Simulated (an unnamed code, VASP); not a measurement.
**One calculation of Be7Br, two programs**

```xyz
8
Lattice="0.0000 3.4797 3.4797 3.4797 0.0000 3.4797 3.4797 3.4797 0.0000" Properties=species:S:1:pos:R:3 pbc="T T T"
Be    0.0000    1.7399    1.7399
Be    3.4797    1.7399    1.7399
Be    1.7399    0.0000    1.7399
Be    1.7399    3.4797    1.7399
Be    1.7399    1.7399    0.0000
Be    1.7399    1.7399    3.4797
Be    3.4797    3.4797    3.4797
Br    0.0000    0.0000    0.0000
```

Alike in both runs: functional PBE; k mesh 10 × 10 × 10; occupations gaussian, width 0.1 eV; no spin polarisation.

The unnamed code relaxed the structure, and its values are those at the end. VASP's run is a single point on that final structure, the one shown.

|  | VASP | unnamed code |
| --- | --- | --- |
| version | VASP 6.6.1 | unnamed code |
| potentials or method | VASP PAW PBE potentials, release 64 (Be, Br) | scalar-relativistic, plane waves, PAW |
| plane-wave cutoff (eV) | 520 | 420 |
| valence electrons in the cell | 21 | 21 |

```tsv
	VASP	unnamed code	unnamed code less VASP
gap on the k mesh at the Fermi level (eV)	none	none	-
pressure (GPa)	0.0	0.0	-0.04
```

A gap of «none» marks a metal or a gap that the smearing closes.

Cost of the runs:

- unnamed code: 9.6 s of wall time on 1 thread of an Intel Xeon 6975P-C (Granite Rapids), started by `dft run input.yaml --threads 1 --pin off --max-ram 2048MiB --backend cpu --events-out ev --progress --plain --runs-dir out`.

Each run was timed once on a host shared with other jobs, which can slow it. The unnamed code's time covers its whole relaxation, of 4 steps. The unnamed code was a development build. These times show the scale of the cost.
